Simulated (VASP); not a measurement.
Input of a VASP 6.6.1 run:

The input INCAR:

```
SYSTEM = TaI
  PREC = Accurate
  ENCUT = 500
  EDIFF = 1E-6
  ISMEAR = 0
  SIGMA = 0.0171
  LREAL = .False.
  LASPH = .True.
  NELM = 120
  ALGO = Normal
  ISIF = 2
  LWAVE = .False.
  LCHARG = .False.
  GGA = PS
  NBANDS = 16
  GGA_COMPAT = .False.
```

The input KPOINTS:

```
Automatic mesh
0
Gamma
  9 9 9
  0 0 0
```

POSCAR

```
TaI
1.0
    0.0000000000      3.0880680000      3.0880680000
    3.0880680000      0.0000000000      3.0880680000
    3.0880680000      3.0880680000      0.0000000000
Ta I
1 1
Direct
    0.0000000000      0.0000000000      0.0000000000
    0.5000000000      0.5000000000      0.5000000000
```

Potentials or basis: VASP PAW PBE potentials, release 64 (Ta_pv, I).

Run with:

```bash
$ cat potpaw_PBE.64/Ta_pv/POTCAR potpaw_PBE.64/I/POTCAR > POTCAR
$ mpirun -np 1 vasp_std > vasp.out
```

Predict the band gap on the k mesh.

zero (bands 9 and 10 overlap by 1.32 eV).

Predict the pressure.

-12.4 GPa.

Caveat: the cell stands under tension; the PAW data sets were made with another functional, which shifts forces and pressure a little; spin-orbit coupling is left out, which moves the levels of the heavy elements.

Run time: the PBEsol single point behind this (2 atoms in its input) took 34 s of wall time on one MPI rank of Intel Xeon (Emerald Rapids). The host was shared with other jobs.
